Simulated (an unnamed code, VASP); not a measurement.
# Two plane-wave programs on B2P

```xyz
6
Lattice="2.6968 -1.5444 0.0004 2.6968 1.5444 0.0004 -0.0156 0.0000 7.6291" Properties=species:S:1:pos:R:3 pbc="T T T"
B     2.6912    0.0000    0.8684
B     2.6867    0.0000    6.7615
B     4.5223    0.0000    4.0868
B     0.8556    0.0000    3.5431
P     0.9026    0.0000    1.5979
P     4.4753    0.0000    6.0320
```

Alike in both runs: functional PBE; k mesh 14 × 14 × 6; occupations gaussian, width 0.1 eV; no spin polarisation.

The unnamed code relaxed the structure, and its values are those at the end. VASP's run is a single point on that final structure, the one shown.

```csv
,VASP,unnamed code
version,VASP 6.6.1,unnamed code
potentials or method,"VASP PAW PBE potentials, release 64 (B, P)","scalar-relativistic, plane waves, PAW"
plane-wave cutoff (eV),520,420
valence electrons in the cell,22,22
```

The unnamed code gave:

- gap on the k mesh at the Fermi level (eV): none
- pressure (GPa): 0.0
- rms of the force components (eV/Å): 0.000

What did VASP give for the same quantities?

gap on the k mesh at the Fermi level (eV): none; pressure (GPa): -0.2; rms of the force components (eV/Å): 0.006.

A gap of «none» marks a metal or a gap that the smearing closes.

How long it took:

|  | unnamed code | VASP |
| --- | --- | --- |
| wall time | 124 s | not given |
| run on | 1 thread | 1 core |
| processor | Arm Neoverse V2 | Intel Xeon Platinum 8488C (Sapphire Rapids) |
| launch command | `dft run input.yaml --threads 1 --pin off --max-ram 2560MiB --backend cpu --events-out ev --progress --plain --runs-dir out` | `mpirun -np 1 vasp_std > vasp.out` |

Each run was timed once on a shared host, so it is rough. The unnamed code's time covers its whole relaxation, of 7 steps. The unnamed code was a development build.
